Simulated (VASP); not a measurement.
Set up this calculation in VASP 6.6.1, as the native input.

* Task: single point
* Functional: PBEsol
* Potentials or basis: VASP PAW PBE potentials, release 64 (Ta_pv, N)
* Cutoff: 520 eV
* k mesh: 12 × 12 × 12
* Occupations: gaussian, width 0.2 eV
* Spin: no spin polarisation
* Dipole correction: no
* Further INCAR settings: ALGO = Normal; EDIFF = 1e-07; NBANDS = 72

The structure of Ta4N3 lies in POSCAR:

```
Ta4N3
1.0
    0.0000000000      4.3348812234      4.3348812234
    4.3348812234      0.0000000000      4.3348812234
    4.3348812234      4.3348812234      0.0000000000
Ta N
8 6
Direct
    0.0000000000      0.0000000000      0.0000000000
    0.0000000000      0.0000000000      0.5000000000
    0.0000000000      0.5000000000      0.0000000000
    0.0000000000      0.5000000000      0.5000000000
    0.5000000000      0.0000000000      0.0000000000
    0.5000000000      0.0000000000      0.5000000000
    0.5000000000      0.5000000000      0.0000000000
    0.5000000000      0.5000000000      0.5000000000
    0.2500000000      0.2500000000      0.7500000000
    0.2500000000      0.7500000000      0.2500000000
    0.2500000000      0.7500000000      0.7500000000
    0.7500000000      0.2500000000      0.2500000000
    0.7500000000      0.2500000000      0.7500000000
    0.7500000000      0.7500000000      0.2500000000
```

One way to write it, as run:

INCAR

```
SYSTEM = Ta4N3
PREC = Accurate
ENCUT = 520
EDIFF = 1E-7
ISMEAR = 0
SIGMA = 0.2
LREAL = .FALSE.
LASPH = .TRUE.
NELM = 60
ALGO = Normal
ISIF = 2
LWAVE = .FALSE.
LCHARG = .FALSE.
GGA = PS
NBANDS = 72
```

KPOINTS

```
regular mesh
0
G
  12 12 12
  0 0 0
```

Potentials or basis: VASP PAW PBE potentials, release 64 (Ta_pv, N).

The run is started by

```sh
$ cat potpaw_PBE.64/Ta_pv/POTCAR potpaw_PBE.64/N/POTCAR > POTCAR
$ mpirun -np 1 vasp_std > vasp.out
```

Results of the run:

```yaml
Pressure: 0.8 GPa
Band_gap_on_the_k_mesh: zero (bands 59 and 60 overlap by 1.04 eV)
```

Caveat: the PAW data sets were made with another functional, which shifts forces and pressure a little; spin-orbit coupling is left out, which moves the levels of the heavy elements.

It took 30 min on 1 thread of AMD EPYC (Zen 3), with other jobs on the host, peak memory 0.69 GiB.
